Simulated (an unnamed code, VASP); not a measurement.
VCd2 in VASP and in the unnamed code

Contents of INCAR:

```
SYSTEM = VCd2
PREC = Accurate
ENCUT = 600
EDIFF = 1E-7
ISMEAR = 0
SIGMA = 0.1
LREAL = .False.
LASPH = .True.
NELM = 150
ALGO = Normal
ISIF = 3
LWAVE = .False.
LCHARG = .False.
ISPIN = 2
MAGMOM = 2.64 0 0
LORBIT = 11
LMAXMIX = 4
GGA = PE
IBRION = 2
NSW = 90
EDIFFG = -0.04
```

File KPOINTS:

```
Automatic mesh
0
Gamma
  6 6 6
  0 0 0
```

The input POSCAR:

```
VCd2
1.0
    0.0000000000      3.0957906954      3.0957906954
    3.0957906954      0.0000000000      3.0957906954
    3.0957906954      3.0957906954      0.0000000000
V Cd
1 2
Direct
    0.0000000000      0.0000000000      0.0000000000
    0.2500000000      0.2500000000      0.2500000000
    0.7500000000      0.7500000000      0.7500000000
```

Input for the unnamed code:

```yaml
crystal:
  lattice:
    - [0.0, 3.0957906954, 3.0957906954]
    - [3.0957906954, 0.0, 3.0957906954]
    - [3.0957906954, 3.0957906954, 0.0]
  atoms:
    - { symbol: V, position: [0.0, 0.0, 0.0], spin: 2.64 }
    - { symbol: Cd, position: [0.25, 0.25, 0.25] }
    - { symbol: Cd, position: [0.75, 0.75, 0.75] }
basis:
  ecutwfc: 420
kpoints:
  mp_grid: { grid: [6, 6, 6] }
hamiltonian:
  xc: pbe
scf:
  occupations: { method: gaussian, width: 0.1 }
  lower_state_search: "off"
output:
  forces: true
  stress: true
  eigenvalues: true
  populations: true
magnetization:
  spin_polarized: true
relax:
  adjacent_minimum: "off"
  f_tol: 0.04
  max_steps: 70
  cell: { stress_tol: 0.4 }
```

Alike in both runs: task relaxation of cell and atoms; functional PBE; k mesh 6 × 6 × 6; occupations gaussian, width 0.1 eV; collinear spin.

|  | VASP | unnamed code |
| --- | --- | --- |
| version | VASP 6.6.1 | unnamed code |
| potentials or method | VASP PAW PBE potentials, release 64 (V_sv, Cd), cutoff 600 eV | scalar-relativistic, plane waves, PAW |
| valence electrons in the cell | 37 | 53 |

```csv
,VASP,unnamed code,unnamed code less VASP
"gap on the k mesh at the Fermi level, each at its own relaxed structure (eV)",none,none,-
net moment per atom (μB),1.20,1.20,-0.006
size of the moment on the site where the two differ most (μB),2.81,2.82,+0.014
relaxed volume (Å³/atom),24.29,24.09,-0.202
relaxed cell length with the largest relative difference (Å),4.689,4.676,-0.0130
```

Site moments also hang on the region over which each program counts them. A gap of «none» marks a metal or a gap that the smearing closes. VASP's potentials hold 37 valence electrons a cell and the unnamed code's 53, so a difference there can come from the potentials and not from the codes.

Noted on VASP's run: the volume moved by over 15 %.

How long it took:

- unnamed code: 21 s of wall time on 1 thread of an Arm Neoverse V1, started by `dft run input.yaml --threads 1 --pin off --max-ram 2560MiB --backend cpu --events-out ev --progress --plain --runs-dir out`.

Each time is that of a single run on a host shared with other jobs, which can slow it. The unnamed code's time covers its whole relaxation, of 5 steps. The unnamed code was a development build. These times show the scale of the cost.
